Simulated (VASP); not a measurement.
# Zn2BF (P-3m1) in VASP: single point with PBE

Aim: the single point of Zn2BF with PBE.

Everything below comes from runs of VASP 6.6.1. Logs are shortened: lines on timing, memory, paths and dates and some standing lists are left out, and cuts for length are marked.

### Step 1. The cell of the first run

Symmetry: P-3m1, No. 164, trigonal system. The conventional cell has a = 3.862 Å, b = 3.862 Å, c = 4.316 Å, α = 90.00°, β = 90.00°, γ = 120.00°. Within 3.0 Å of Zn (site symmetry 3m) lie 3 B at 2.27 Å and 3 Zn at 2.38 Å and 3 F at 2.83 Å. B (site symmetry -3m) has 2 F at 2.16 Å and 6 Zn at 2.27 Å within 2.9 Å. Within 2.9 Å of F (site symmetry -3m) lie 2 B at 2.16 Å and 6 Zn at 2.83 Å.

The cell was generated, and may not be a known phase.

### Step 2. Single point, PBE

INCAR

```
PREC     = Accurate       # precision mode
ENCUT    = 600            # plane-wave cutoff, eV
EDIFF    = 1E-6           # SCF threshold, eV
ISMEAR   = 0              # smearing method
SIGMA    = 0.15           # smearing width, eV
LREAL    = False          # projectors in reciprocal space
LASPH    = True           # aspherical terms in the spheres
NELM     = 120            # most SCF steps
ALGO     = Normal         # electronic algorithm
ISIF     = 2              # what is computed and relaxed
LWAVE    = False          # write WAVECAR
LCHARG   = True           # write CHGCAR
GGA      = PE             # functional
LELF     = True           # ELF
LVHAR    = True         
NBANDS   = 25             # bands
GGA_COMPAT= False
```

KPOINTS

```
Automatic mesh
0
Gamma
  5 5 3
```

POSCAR

```
Zn2BF
1.0
    3.8616963330     -0.0000000033      0.0000000000
   -1.9308481637      3.3443271277      0.0000000000
    0.0000000000      0.0000000000      4.3162674446
Zn B F
2 1 1
Direct
    0.3333333333      0.6666666667      0.0973158472
    0.6666666667      0.3333333333      0.9026841528
    0.0000000000      0.0000000000      0.0000000000
    0.0000000000      0.0000000000      0.5000000000
```

Potentials or basis: VASP PAW PBE potentials, release 64 (Zn, B, F).

Started as:

```bash
$ cat potpaw_PBE.64/Zn/POTCAR potpaw_PBE.64/B/POTCAR potpaw_PBE.64/F/POTCAR > POTCAR
$ mpirun -np 1 vasp_std > vasp.out
```

OUTCAR:

```text
PREC = Accurate
   ENCUT = 600
   EDIFF = 1E-6
   ISMEAR = 0
   LREAL = False
   LASPH = True
   NELM = 120
   ISIF = 2
   GGA = PE

 ion  position               nearest neighbor table
   1  0.333  0.667  0.097-   3 2.27   3 2.27   3 2.27   2 2.38   2 2.38   2 2.38
   2  0.667  0.333  0.903-   3 2.27   3 2.27   3 2.27   1 2.38   1 2.38   1 2.38
   3  0.000  0.000  0.000-   1 2.27   2 2.27   2 2.27   1 2.27   2 2.27   1 2.27
   4  0.000  0.000  0.500-

  LATTYP: Found a hexagonal cell.
 ALAT       =     3.8616963330
 C/A-ratio  =     1.1177128061

  Lattice vectors:

 A1 = (   3.8616963330,  -0.0000000033,   0.0000000000)
 A2 = (  -1.9308481637,   3.3443271277,   0.0000000000)
 A3 = (   0.0000000000,   0.0000000000,   4.3162674446)

Analysis of symmetry for initial positions (statically):
=====================================================================
 Subroutine PRICEL returns:
 Original cell was already a primitive cell.

 Routine SETGRP: Setting up the symmetry group for a
 hexagonal supercell.

 Subroutine GETGRP returns: Found 12 space group operations
 (whereof 12 operations were pure point group operations)
 out of a pool of 24 trial point group operations.

The static configuration has the point symmetry D_3d.

Analysis of symmetry for dynamics (positions and initial velocities):
=====================================================================
 Subroutine PRICEL returns:
 Original cell was already a primitive cell.

 Routine SETGRP: Setting up the symmetry group for a
 hexagonal supercell.

 Subroutine GETGRP returns: Found 12 space group operations
 (whereof 12 operations were pure point group operations)
 out of a pool of 24 trial point group operations.

The dynamic configuration has the point symmetry D_3d.

 Subroutine INISYM returns: Found 12 space group operations
 (whereof 12 operations are pure point group operations),
 and found     1 'primitive' translations

----------------------------------------------------------------------------------------

                                     Primitive cell

  volume of cell :      55.7436

  direct lattice vectors                    reciprocal lattice vectors
     3.861696333 -0.000000003  0.000000000     0.258953557  0.149506905  0.000000000
    -1.930848164  3.344327128  0.000000000     0.000000000  0.299013811  0.000000000
     0.000000000  0.000000000  4.316267445     0.000000000  0.000000000  0.231681658

  length of vectors
     3.861696333  3.861696333  4.316267445     0.299013811  0.299013811  0.231681658

  position of ions in fractional coordinates (direct lattice)
     0.333333333  0.666666667  0.097315847
     0.666666667  0.333333333  0.902684153
     0.000000000  0.000000000  0.000000000
     0.000000000  0.000000000  0.500000000

  ion indices of the primitive-cell ions
   primitive index   ion index
                 1           1
                 2           2
                 3           3
                 4           4

----------------------------------------------------------------------------------------

 KPOINTS: Automatic mesh

Automatic generation of k-mesh.
 Grid dimensions read from file:
 generate k-points for:    5    5    3

 Generating k-lattice:

  Cartesian coordinates                     Fractional coordinates (reciprocal lattice)
     0.051790711  0.029901381  0.000000000     0.200000000  0.000000000  0.000000000
     0.000000000  0.059802762  0.000000000     0.000000000  0.200000000  0.000000000
     0.000000000  0.000000000  0.077227219     0.000000000  0.000000000  0.333333333

  Length of vectors
     0.059802762  0.059802762  0.077227219

  Shift w.r.t. Gamma in fractional coordinates (k-lattice)
     0.000000000  0.000000000  0.000000000

 Subroutine IBZKPT returns following result:
 ===========================================

 Found     12 irreducible k-points:

 Following reciprocal coordinates:
            Coordinates               Weight
  0.000000  0.000000  0.000000      1.000000
  0.200000  0.000000  0.000000      6.000000
  0.400000  0.000000  0.000000      6.000000
  0.200000  0.200000  0.000000      6.000000
  0.400000  0.200000  0.000000      6.000000
  0.000000  0.000000  0.333333      2.000000
  0.200000  0.000000  0.333333      6.000000
 -0.000000  0.200000  0.333333      6.000000
  0.400000  0.000000  0.333333      6.000000
 -0.000000  0.400000  0.333333      6.000000
  0.200000  0.200000  0.333333     12.000000
  0.400000  0.200000  0.333333     12.000000
   k-points           NKPTS =     12   k-points in BZ     NKDIM =     12   number of bands    NBANDS=     25
   number of dos      NEDOS =    301   number of ions     NIONS =      4
   total plane-waves  NPLWV =  36864
   dimension x,y,z NGX =    32 NGY =   32 NGZ =   36
   dimension x,y,z NGXF=    64 NGYF=   64 NGZF=   72
   ions per type =               2   1   1
   NGX,Y,Z   is equivalent  to a cutoff of  13.78, 13.78, 13.87 a.u.
   NGXF,Y,Z  is equivalent  to a cutoff of  27.55, 27.55, 27.73 a.u.
 SYSTEM =  unknown system
   PREC   = accura    normal or accurate (medium, high low for compatibility)
   ISTART =      0    job   : 0-new  1-cont  2-samecut
   ICHARG =      2    charge: 1-file 2-atom 10-const
   ISPIN  =      1    spin polarized calculation?
   LNONCOLLINEAR =      F non collinear calculations
   LSORBIT =      F    spin-orbit coupling
   LASPH  =      T    aspherical Exc in radial PAW
   ENCUT  =  600.0 eV  44.10 Ry    6.64 a.u.   7.71  7.71  8.62*2*pi/ulx,y,z
   NELM   =    120;   NELMIN=  2; NELMDL= -5     # of ELM steps
   EDIFF  = 0.1E-05   stopping-criterion for ELM
   LREAL  =      F    real-space projection
   EDIFFG = 0.1E-04   stopping-criterion for IOM
   NSW    =      0    number of steps for IOM
   IBRION =     -1    ionic relax: 0-MD 1-quasi-New 2-CG
   NFREE  =      0    steps in history (QN), initial steepest desc. (CG)
   ISIF   =      2    stress and relaxation
   ISYM   =      2    0-nonsym 1-usesym 2-fastsym
   POTIM  = 0.5000    time-step for ionic-motion
   TEBEG  =    0.0;   TEEND  =   0.0 temperature during run
   PSTRESS=    0.0 pullay stress
   NELECT =      34.0000    total number of electrons
   NUPDOWN=      -1.0000    fix difference up-down
   EMIN   =  10.00;   EMAX   =-10.00  energy-range for DOS
   EFERMI =   0.00;   METHOD = LEGACY
   ISMEAR =     0;   SIGMA  =   0.15  broadening in eV -4-tet -1-fermi 0-gaus
   EFERMI_NEDOS =   21; number of points for ismear=-14 and -15
   IALGO  =     38    algorithm
   IMIX   =      4    mixing-type and parameters
     AMIX     =   0.40;   BMIX     =  1.00
     AMIX_MAG =   1.60;   BMIX_MAG =  1.00
  volume/ion in A,a.u.               =      13.94        94.04
  Fermi-wavevector in a.u.,A,eV,Ry     =   1.388362  2.623624 26.225898  1.927549
  Thomas-Fermi vector in A             =   2.512495
   LORBIT       =      0    0 simple, 1 ext, 2 COOP (PROOUT), +10 PAW based schemes
   GGA     = PE    functional components
   LHFCALC =     F    Hartree Fock is set to
   AEXX    =    0.0000 exact exchange contribution
   IVDW    =     0    specifies the selected vdW correction
   LEPSILON=     F    determine dielectric tensor
   LRPA    =     F    only Hartree local field effects (RPA)
 non-spin polarized calculation
 Gauss-broadening in eV      SIGMA  =   0.15
  energy-cutoff  :      600.00
  volume of cell :       55.74
 maximum number of plane-waves:      1872
 NGX is ok and might be reduce to    32
   NGX = 15   NGY = 15   NGZ = 17

 number of electron      33.9999975 magnetization

 Free energy of the ion-electron system (eV)
  ---------------------------------------------------
  ext. energy  EPLUGINS =         0.00000000
  ---------------------------------------------------
  free energy    TOTEN  =       -10.97261600 eV

  energy without entropy =      -10.95920912  energy(sigma->0) =      -10.96591256

 E-fermi :   1.9226     XC(G=0): -10.1907

 val. band max:        1.8435849909   @ k =  -0.0000   0.2000   0.3333
 cond. band min:       2.0774315389   @ k =   0.2000   0.0000   0.0000
 fundamental gap:      0.2338465480
 Fermi energy:         1.9225610679

 k-point     1 :       0.0000    0.0000    0.0000
  band No.  band energies     occupation
      1     -20.9675      2.00000
      2      -8.0878      2.00000
      3      -6.2320      2.00000
      4      -6.2320      2.00000
      5      -6.0152      2.00000
      6      -6.0152      2.00000
[... 17 lines left out ...]
     24      10.1511      0.00000
     25      15.7324      0.00000

 k-point     2 :       0.2000    0.0000    0.0000
  band No.  band energies     occupation
      1     -20.9540      2.00000
      2      -7.6989      2.00000
      3      -6.2696      2.00000
      4      -6.1495      2.00000
      5      -6.0924      2.00000
      6      -5.9191      2.00000
[... 17 lines left out ...]
     24      12.2928      0.00000
     25      13.3016      0.00000

 k-point     3 :       0.4000    0.0000    0.0000
  band No.  band energies     occupation
      1     -20.9324      2.00000
      2      -6.8840      2.00000
      3      -6.3350      2.00000
      4      -6.0522      2.00000
      5      -6.0251      2.00000
      6      -5.6513      2.00000
[... 17 lines left out ...]
     24      11.7036      0.00000
     25      13.0103      0.00000

 k-point     4 :       0.2000    0.2000    0.0000
  band No.  band energies     occupation
      1     -20.9365      2.00000
      2      -7.0760      2.00000
      3      -6.2782      2.00000
      4      -6.1204      2.00000
      5      -5.8988      2.00000
      6      -5.8678      2.00000
[... 17 lines left out ...]
     24      12.2041      0.00000
     25      13.1381      0.00000

 k-point     5 :       0.4000    0.2000    0.0000
  band No.  band energies     occupation
      1     -20.9257      2.00000
      2      -6.6999      2.00000
      3      -6.2239      2.00000
      4      -5.9923      2.00000
      5      -5.8731      2.00000
      6      -5.6302      2.00000
[... 17 lines left out ...]
     24      11.9330      0.00000
     25      12.3587      0.00000

 k-point     6 :       0.0000    0.0000    0.3333
  band No.  band energies     occupation
      1     -20.9551      2.00000
      2      -8.5369      2.00000
      3      -6.2241      2.00000
      4      -6.2241      2.00000
      5      -6.0367      2.00000
      6      -6.0367      2.00000
[... 17 lines left out ...]
     24      11.2344      0.00000
     25      13.5117      0.00000

 k-point     7 :       0.2000    0.0000    0.3333
  band No.  band energies     occupation
      1     -20.9435      2.00000
      2      -8.1282      2.00000
      3      -6.2502      2.00000
      4      -6.1393      2.00000
      5      -6.0311      2.00000
      6      -5.9315      2.00000
[... 17 lines left out ...]
     24      12.8211      0.00000
     25      12.9557      0.00000

 k-point     8 :      -0.0000    0.2000    0.3333
  band No.  band energies     occupation
      1     -20.9434      2.00000
      2      -8.1403      2.00000
      3      -6.2324      2.00000
      4      -6.1636      2.00000
      5      -6.0219      2.00000
      6      -5.9243      2.00000
[... 17 lines left out ...]
     24      12.6057      0.00000
     25      13.1999      0.00000

 k-point     9 :       0.4000    0.0000    0.3333
  band No.  band energies     occupation
      1     -20.9245      2.00000
      2      -7.2654      2.00000
      3      -6.2768      2.00000
      4      -6.0409      2.00000
      5      -5.9867      2.00000
      6      -5.6720      2.00000
[... 17 lines left out ...]
     24      12.2191      0.00000
     25      14.6256      0.00000

 k-point    10 :      -0.0000    0.4000    0.3333
  band No.  band energies     occupation
      1     -20.9245      2.00000
      2      -7.3219      2.00000
      3      -6.2477      2.00000
      4      -6.0553      2.00000
      5      -5.9864      2.00000
      6      -5.6659      2.00000
[... 17 lines left out ...]
     24      13.0494      0.00000
     25      13.7539      0.00000

 k-point    11 :       0.2000    0.2000    0.3333
  band No.  band energies     occupation
      1     -20.9281      2.00000
      2      -7.5008      2.00000
      3      -6.2284      2.00000
      4      -6.0445      2.00000
      5      -5.9020      2.00000
      6      -5.8788      2.00000
[... 17 lines left out ...]
     24      12.5396      0.00000
     25      14.7751      0.00000

 k-point    12 :       0.4000    0.2000    0.3333
  band No.  band energies     occupation
      1     -20.9186      2.00000
      2      -7.0896      2.00000
      3      -6.1880      2.00000
      4      -6.0043      2.00000
      5      -5.8800      2.00000
      6      -5.6122      2.00000
[... 17 lines left out ...]
     24      13.0947      0.00000
     25      14.3809      0.00000

------------------------ aborting loop because EDIFF is reached ----------------------------------------

  FORCE on cell =-STRESS in cart. coord.  units (eV):
  Direction    XX          YY          ZZ          XY          YZ          ZX
  --------------------------------------------------------------------------------------
  -------------------------------------------------------------------------------------
  Total        0.2056988      0.2056988     -0.1862967     -0.0000000     -0.0000000      0.0000000
  in kB        5.9121742      5.9121742     -5.3545184     -0.0000000     -0.0000000      0.0000000
  external PRESSURE =       2.1566100 kB  Pullay stress =       0.0000000 kB

 VOLUME and BASIS-vectors are now :
 -----------------------------------------------------------------------------
  energy-cutoff  :      600.00
  volume of cell :       55.74
      direct lattice vectors                 reciprocal lattice vectors
     3.861696333 -0.000000003  0.000000000     0.258953557  0.149506905  0.000000000
    -1.930848164  3.344327128  0.000000000     0.000000000  0.299013811  0.000000000
     0.000000000  0.000000000  4.316267445     0.000000000  0.000000000  0.231681658

 POSITION                                       TOTAL-FORCE (eV/Angst)
 -----------------------------------------------------------------------------------
      0.00000      2.22955      0.42004        -0.000000     -0.000000      0.013725
      1.93085      1.11478      3.89623         0.000000     -0.000000     -0.013725
      0.00000      0.00000      0.00000        -0.000000      0.000000     -0.000000
      0.00000      0.00000      2.15813        -0.000000      0.000000     -0.000000
 -----------------------------------------------------------------------------------
    total drift:                                0.000000     -0.000000      0.000000

  FREE ENERGIE OF THE ION-ELECTRON SYSTEM (eV)
  ---------------------------------------------------
  free  energy   TOTEN  =       -10.9726160039 eV

  energy  without entropy=      -10.9592091240  energy(sigma->0) =      -10.96591256
```

Wall time 14 s (1 thread of AMD EPYC 9R45 (Zen 5), shared host); peak memory 0.15 GiB.

Results:

* Free energy: -10.9726 eV
* Pressure: 0.2 GPa
* Largest force: 0.014 eV/Å
* Band gap on the k mesh: zero (bands 17 and 18 overlap by 1.53 eV)

Forces in eV/Å, atoms in the order of the input:
```
Zn   0.000  0.000  0.014
Zn   0.000  0.000 -0.014
B    0.000  0.000  0.000
F    0.000  0.000  0.000
```

Stress tensor (GPa, compression positive):
```
 0.59  0.00  0.00
 0.00  0.59  0.00
 0.00  0.00 -0.54
```

Caveat: the k points lie up to 0.49 Å⁻¹ apart, too coarse for converged energies and pressures of a metal.

The gap in the log of VASP goes by the Fermi energy; the results here count the filled bands.